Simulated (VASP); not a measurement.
# HfB31N32 (a cell with a defect) in VASP: single point with PBE

Aim: the single point of HfB31N32 (a cell with a defect) with PBE.

Program: VASP 6.6.1. These are calculated values, not measurements. Logs are shortened: lines on timing, memory, paths and dates and some standing lists are left out, and cuts for length are marked.

## (1) The cell of the first run

The cell holds a defect, 64 atoms: a = 7.212 Å, b = 7.212 Å, c = 7.212 Å, α = 90.00°, β = 90.00°, γ = 90.00°.

## (2) Single point, PBE, collinear spin

INCAR reads:

```
  PREC = Accurate
  ENCUT = 520
  EDIFF = 1E-6
  ISMEAR = -1
  SIGMA = 0.05
  LREAL = Auto
  LASPH = T
  NELM = 200
  ALGO = Normal
  ISIF = 2
  LWAVE = F
  LCHARG = F
  ISPIN = 2
  MAGMOM = 0 0 0 0 0 0 0 0 0 0 0 0 0 0 0 0 0 0 0 0 0 0 0 0 0 0 0 0 0 0 0 0.2 0 0 0 0 0 0 0 0.2 0 0.2 0 0 0 0 0 0 0 0 0.2 0 0 0 0 0 0 0 0 0 0.2 0 0 0
  LORBIT = 11
  LMAXMIX = 4
  GGA = PE
  ISYM = 0
  NBANDS = 174
  GGA_COMPAT = F
```

KPOINTS reads:

```
Automatic mesh
0
Gamma
  1 1 1
  0.25 0.25 0.25
```

POSCAR reads:

```
HfB31N32
1.0
    7.2115910000      0.0000000000      0.0000000000
    0.0000000000      7.2115910000      0.0000000000
    0.0000000000      0.0000000000      7.2115910000
B Hf N
31 1 32
Direct
    0.9998920000      0.9995790000      0.9996630000
    0.0015990000      0.9994750000      0.4998710000
    0.0016050000      0.4997910000      0.9996180000
    0.9987740000      0.4996990000      0.4997440000
    0.4994030000      0.9993290000      0.9994560000
    0.4988130000      0.9996720000      0.4999520000
    0.4988090000      0.4999260000      0.9997340000
    0.2489820000      0.2487970000      0.0006520000
    0.2425860000      0.2456960000      0.5028900000
    0.2489190000      0.7503480000      0.9992320000
    0.2428530000      0.7536990000      0.4973250000
    0.7506420000      0.2479090000      0.9978420000
    0.7577390000      0.2386970000      0.4957980000
    0.7504380000      0.7510280000      0.0011600000
    0.7568180000      0.7597240000      0.5042260000
    0.2489890000      0.0005620000      0.2488850000
    0.2488870000      0.9991220000      0.7504190000
    0.2426860000      0.5027950000      0.2458500000
    0.2427730000      0.4972490000      0.7538390000
    0.7506320000      0.9977630000      0.2479850000
    0.7504390000      0.0011030000      0.7511080000
    0.7576570000      0.4958620000      0.2388120000
    0.7568770000      0.5042620000      0.7598330000
    0.0011700000      0.2480830000      0.2481530000
    0.9990210000      0.2487920000      0.7503970000
    0.9990570000      0.7502970000      0.2488950000
    0.0008520000      0.7508840000      0.7509610000
    0.5037310000      0.2397240000      0.2397750000
    0.4947780000      0.2454650000      0.7542570000
    0.4948960000      0.7540540000      0.2456670000
    0.5030250000      0.7585370000      0.7585730000
    0.5215280000      0.4966460000      0.4972380000
    0.1253600000      0.1247100000      0.1247940000
    0.1215470000      0.1212770000      0.6253540000
    0.1216230000      0.6252840000      0.1214350000
    0.1228930000      0.6250400000      0.6251160000
    0.6255650000      0.1186710000      0.1187420000
    0.6240630000      0.1243120000      0.6246390000
    0.6241030000      0.6246060000      0.1243280000
    0.6535060000      0.6566000000      0.6565910000
    0.3755690000      0.3750090000      0.1254120000
    0.3484250000      0.3540750000      0.6474030000
    0.3745620000      0.8787910000      0.1214190000
    0.3749900000      0.8752540000      0.6253550000
    0.8808710000      0.3741500000      0.1185610000
    0.8736210000      0.3754570000      0.6243590000
    0.8752210000      0.8745710000      0.1250600000
    0.8802580000      0.8806070000      0.6257720000
    0.3755510000      0.1253690000      0.3750810000
    0.3745510000      0.1212760000      0.8789220000
    0.3487270000      0.6471650000      0.3543660000
    0.3749850000      0.6252840000      0.8752930000
    0.8809050000      0.1184590000      0.3742120000
    0.8752010000      0.1249840000      0.8746430000
    0.8736250000      0.6243120000      0.3755230000
    0.8802890000      0.6257120000      0.8806880000
    0.1232060000      0.3750480000      0.3751300000
    0.1215720000      0.3746010000      0.8789370000
    0.1216300000      0.8788090000      0.3746810000
    0.1250850000      0.8751560000      0.8752550000
    0.6571230000      0.3408780000      0.3408920000
    0.6243670000      0.3754180000      0.8758150000
    0.6243950000      0.8757870000      0.3754650000
    0.6254600000      0.8801690000      0.8802330000
```

Potentials or basis: VASP PAW PBE potentials, release 64 (B, Hf_pv, N).

Launch:

```
> cat potpaw_PBE.64/B/POTCAR potpaw_PBE.64/Hf_pv/POTCAR potpaw_PBE.64/N/POTCAR > POTCAR
> mpirun -np 1 vasp_std > vasp.out
```

OUTCAR:

```text
PREC = Accurate
   ENCUT = 520
   EDIFF = 1E-6
   ISMEAR = -1
   LREAL = Auto
   LASPH = T
   NELM = 200
   ISIF = 2
   ISPIN = 2
   LORBIT = 11
   GGA = PE
   ISYM = 0

 ion  position               nearest neighbor table
   1  1.000  1.000  1.000-  60 1.56  47 1.56  54 1.56  33 1.56
   2  0.002  0.999  0.500-  53 1.52  59 1.52  48 1.52  34 1.53
   3  0.002  0.500  1.000-  45 1.52  58 1.52  56 1.53  35 1.53
   4  0.999  0.500  0.500-  57 1.56  55 1.56  46 1.56  36 1.56
   5  0.499  0.999  0.999-  64 1.52  37 1.52  50 1.53  43 1.53
   6  0.499  1.000  0.500-  44 1.56  49 1.56  63 1.56  38 1.56
   7  0.499  0.500  1.000-  52 1.56  41 1.56  62 1.56  39 1.56
   8  0.249  0.249  0.001-  33 1.55  50 1.56  58 1.56  41 1.57
   9  0.243  0.246  0.503-  42 1.51  34 1.53  57 1.57  49 1.59  32 2.71
  10  0.249  0.750  0.999-  60 1.55  35 1.56  52 1.56  43 1.57
  11  0.243  0.754  0.497-  51 1.50  59 1.54  36 1.57  44 1.59  32 2.73
  12  0.751  0.248  0.998-  54 1.54  37 1.56  62 1.57  45 1.57
  13  0.758  0.239  0.496-  53 1.52  61 1.52  38 1.57  46 1.59  32 2.52
  14  0.750  0.751  0.001-  47 1.55  64 1.56  56 1.56  39 1.57
  15  0.757  0.760  0.504-  40 1.52  48 1.52  63 1.57  55 1.59  32 2.55
  16  0.249  0.001  0.249-  33 1.55  43 1.56  59 1.56  49 1.57
  17  0.249  0.999  0.750-  60 1.55  34 1.56  44 1.56  50 1.57
  18  0.243  0.503  0.246-  51 1.51  35 1.53  57 1.57  41 1.59  32 2.71
  19  0.243  0.497  0.754-  42 1.50  58 1.54  36 1.57  52 1.59  32 2.73
  20  0.751  0.998  0.248-  47 1.54  37 1.56  63 1.56  53 1.57
  21  0.750  0.001  0.751-  54 1.55  64 1.56  48 1.56  38 1.57
  22  0.758  0.496  0.239-  45 1.52  61 1.52  39 1.57  55 1.59  32 2.52
  23  0.757  0.504  0.760-  40 1.52  56 1.52  62 1.57  46 1.59  32 2.54
  24  0.001  0.248  0.248-  33 1.54  57 1.57  53 1.57  45 1.57
  25  0.999  0.249  0.750-  54 1.55  34 1.56  58 1.57  46 1.57
  26  0.999  0.750  0.249-  47 1.55  35 1.56  59 1.57  55 1.57
  27  0.001  0.751  0.751-  60 1.55  36 1.56  56 1.56  48 1.56
  28  0.504  0.240  0.240-  61 1.51  37 1.52  41 1.58  49 1.58  32 2.63
  29  0.495  0.245  0.754-  42 1.52  50 1.54  38 1.58  62 1.59  32 2.60
  30  0.495  0.754  0.246-  51 1.52  43 1.54  39 1.58  63 1.59  32 2.60
  31  0.503  0.759  0.759-  40 1.50  64 1.52  44 1.58  52 1.58  32 2.67
  32  0.522  0.497  0.497-  61 1.87  40 1.89  42 1.95  51 1.95  13 2.52  22 2.52  23 2.54  15 2.55
                            29 2.60  30 2.60  28 2.63  31 2.67   9 2.71  18 2.71  19 2.73  11 2.73
  33  0.125  0.125  0.125-  24 1.54   8 1.55  16 1.55   1 1.56
  34  0.122  0.121  0.625-   2 1.53   9 1.53  17 1.56  25 1.56
  35  0.122  0.625  0.121-   3 1.53  18 1.53  10 1.56  26 1.56
  36  0.123  0.625  0.625-  27 1.56   4 1.56  19 1.57  11 1.57
  37  0.626  0.119  0.119-  28 1.52   5 1.52  12 1.56  20 1.56
  38  0.624  0.124  0.625-   6 1.56  21 1.57  13 1.57  29 1.58
[... 24 lines left out ...]
  63  0.624  0.876  0.375-   6 1.56  20 1.56  15 1.57  30 1.59
  64  0.625  0.880  0.880-   5 1.52  31 1.52  21 1.56  14 1.56

IMPORTANT INFORMATION: All symmetrisations will be switched off!
NOSYMM: (Re-)initialisation of all symmetry stuff for point group C_1.

[... 246 lines left out ...]

 val. band max:       12.4397561055   @ k =   0.2500  -0.2500   0.2500
 cond. band min:      12.6315267753   @ k =  -0.2500   0.2500   0.2500
 fundamental gap:      0.1917706698
 Fermi energy:        12.5261916013

 spin component 1

 k-point     1 :       0.2500    0.2500    0.2500
  band No.  band energies     occupation
      1     -20.9353      1.00000
      2     -20.6513      1.00000
      3     -20.6205      1.00000
      4     -12.3265      1.00000
      5     -11.3704      1.00000
      6     -11.3453      1.00000
[... 573 lines left out ...]
    142      15.2029      0.00000
    143      15.9173      0.00000
 Fermi energy:        12.5261916013

 spin component 2

 k-point     1 :       0.2500    0.2500    0.2500
  band No.  band energies     occupation
      1     -20.8279      1.00000
      2     -20.3335      1.00000
      3     -20.2876      1.00000
      4     -12.3137      1.00000
      5     -11.3592      1.00000
      6     -11.3318      1.00000
[... 573 lines left out ...]
    142      15.2748      0.00000
    143      15.9509      0.00000
 [bands above 143 left out]

------------------------ aborting loop because EDIFF is reached ----------------------------------------

  FORCE on cell =-STRESS in cart. coord.  units (eV):
  Direction    XX          YY          ZZ          XY          YZ          ZX
  --------------------------------------------------------------------------------------
  -------------------------------------------------------------------------------------
  Total       52.3499901     56.7862420     56.8043877     -1.2178965      3.7833567     -1.3615318
  in kB      223.6319866    242.5830471    242.6605632     -5.2026871     16.1619815     -5.8162774
  external PRESSURE =     236.2918656 kB  Pullay stress =       0.0000000 kB

 VOLUME and BASIS-vectors are now :
 -----------------------------------------------------------------------------
  energy-cutoff  :      520.00
  volume of cell :      375.05
      direct lattice vectors                 reciprocal lattice vectors
     7.211591000  0.000000000  0.000000000     0.138665656  0.000000000  0.000000000
     0.000000000  7.211591000  0.000000000     0.000000000  0.138665656  0.000000000
     0.000000000  0.000000000  7.211591000     0.000000000  0.000000000  0.138665656

 POSITION                                       TOTAL-FORCE (eV/Angst)
 -----------------------------------------------------------------------------------
      7.21081      7.20855      7.20916         0.100670      0.036838      0.036781
      0.01153      7.20780      3.60487         0.092317      0.021203      0.003219
      0.01157      3.60429      7.20884         0.092600      0.004562      0.022082
      7.20275      3.60362      3.60395         0.096571      0.031517      0.032231
      3.60149      7.20675      7.20767         0.086538      0.037039      0.037808
      3.59724      7.20923      3.60545         0.093164      0.039349      0.008509
[... 56 lines left out ...]
      4.50288      6.31582      2.70770        -0.051932     -0.028319     -0.020815
      4.51056      6.34742      6.34788        -0.038872      0.030853      0.032500
 -----------------------------------------------------------------------------------
    total drift:                                0.008009      0.001566      0.000952

  FREE ENERGIE OF THE ION-ELECTRON SYSTEM (eV)
  ---------------------------------------------------
  free  energy   TOTEN  =      -550.2945012719 eV

  energy  without entropy=     -550.2684702015  energy(sigma->0) =     -550.28148574

 total charge

# of ion       s       p       d       tot
------------------------------------------
    1        0.680   1.370   0.000   2.050
    2        0.706   1.472   0.000   2.177
    3        0.706   1.471   0.000   2.177
    4        0.682   1.380   0.000   2.062
    5        0.706   1.474   0.000   2.180
    6        0.682   1.383   0.000   2.065
[... 56 lines left out ...]
   63        1.216   2.752   0.000   3.967
   64        1.222   2.803   0.000   4.024
--------------------------------------------------
tot         60.785 139.235   2.531 202.551

 magnetization (x)

# of ion       s       p       d       tot
------------------------------------------
    1        0.000   0.001   0.000   0.001
    2        0.000   0.002   0.000   0.002
    3        0.000   0.002   0.000   0.002
    4        0.000   0.001   0.000   0.001
    5        0.000   0.003   0.000   0.003
    6        0.000   0.002   0.000   0.002
[... 56 lines left out ...]
   63        0.002   0.001   0.000   0.004
   64        0.001   0.001   0.000   0.001
--------------------------------------------------
tot          0.067   0.135   0.404   0.606
```

Run time: 43 min. Hardware: 1 thread of Intel Xeon 8259CL, shared host; peak memory 0.73 GiB.

What came out:

* Free energy: -550.2945 eV
* Pressure: 23.6 GPa
* Largest force: 0.477 eV/Å
* Band gap on the k mesh: 0.19 eV
* Net moment: 0.96 μB per cell
* Site moments: B +0.00, +0.01 (each value once); Hf +0.45; N +0.00, +0.01, -0.01 (each value once) μB
* Valence electrons inside the program's atomic spheres: B 2.05, 2.18, 2.06, 2.08, 2.09, 2.04, 2.10, 2.11 (each value once); Hf 9.88; N 4.00, 4.01, 3.98, 4.03, 3.97, 4.11, 3.96, 4.08, 4.02 (each value once)

Forces on the atoms (eV/Å):
```
B    0.101  0.037  0.037
B    0.092  0.021  0.003
B    0.093  0.005  0.022
B    0.097  0.032  0.032
B    0.087  0.037  0.038
B    0.093  0.039  0.009
B    0.095  0.007  0.039
B    0.032  0.100  0.018
B    0.101  0.151  0.103
B    0.026  0.104  0.021
B   -0.010  0.142 -0.041
B    0.047  0.125  0.014
B    0.085  0.045 -0.087
B    0.049  0.054  0.054
B    0.024  0.061 -0.027
B    0.034  0.016  0.099
B    0.028  0.021  0.106
B    0.103  0.107  0.152
B   -0.013 -0.044  0.139
B    0.050  0.015  0.123
B    0.047  0.054  0.049
B    0.090 -0.096  0.041
B    0.024 -0.031  0.055
B    0.086  0.114  0.113
B    0.089  0.086  0.105
B    0.088  0.107  0.086
B    0.096  0.080  0.077
B    0.064  0.163  0.160
B   -0.011  0.101  0.092
B   -0.013  0.098  0.099
B   -0.022  0.027  0.025
Hf   0.180  0.317  0.307
N   -0.065 -0.069 -0.070
N   -0.079 -0.086 -0.057
N   -0.081 -0.062 -0.089
N   -0.037 -0.051 -0.049
N   -0.019 -0.118 -0.118
N   -0.009 -0.088 -0.075
N   -0.013 -0.077 -0.087
N    0.037  0.046  0.052
N   -0.072 -0.072 -0.072
N   -0.237 -0.265 -0.073
N   -0.067 -0.107 -0.038
N   -0.030 -0.095 -0.041
N   -0.042 -0.027 -0.039
N   -0.084 -0.021 -0.046
N   -0.061 -0.059 -0.058
N   -0.037 -0.041 -0.041
N   -0.070 -0.075 -0.071
N   -0.071 -0.038 -0.105
N   -0.242 -0.081 -0.271
N   -0.029 -0.042 -0.092
N   -0.043 -0.038 -0.032
N   -0.060 -0.058 -0.057
N   -0.083 -0.048 -0.022
N   -0.038 -0.041 -0.038
N   -0.104 -0.077 -0.076
N   -0.046 -0.014 -0.085
N   -0.046 -0.088 -0.013
N   -0.035 -0.044 -0.047
N   -0.025 -0.237 -0.238
N   -0.052 -0.021 -0.029
N   -0.052 -0.028 -0.021
N   -0.039  0.031  0.033
```

Caveat: spin-orbit coupling is left out, which moves the levels of the heavy elements.
